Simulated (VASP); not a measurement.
**Si: single point with PBE+D3(BJ)**

The system is Si, a slab with vacuum.

```
Si
1.0
     3.84719    0.00000    0.00000
    -1.92360    3.33177    0.00000
     0.00000    0.00000   17.47264
Si
2
Cartesian
  0.0000 2.2212 8.9726
  1.9236 1.1106 8.5000
```

```
Program             : VASP 6.6.1
Task                : single point
Functional          : PBE
Dispersion          : D3(BJ)
Potentials or basis : VASP PAW PBE potentials, release 64 (Si)
Cutoff              : 400 eV
k mesh              : 9 × 9 × 1
Occupations         : gaussian, width 0.05 eV
Spin                : no spin polarisation
```

```
Largest force              : 0.005 eV/Å
Band gap on the k mesh     : zero (filled and empty bands touch)
Dispersion energy per atom : -0.191 eV
```

Forces on the atoms (eV/Å):
```
Si   0.000  0.000 -0.005
Si   0.000  0.000  0.005
```

Levels at points of the mesh, in eV from the Fermi level:
```
           k point  band 1  band 2  band 3  band 4  band 5  band 6  band 7  band 8  band 9
(0.00, 0.00, 0.00)  -11.10   -3.20   -1.19   -1.19    2.06    2.52    3.05    3.05    4.40
```

Wall time 69 s on 1 thread of Intel Xeon 8259CL, on a shared host, peak memory 0.28 GiB.
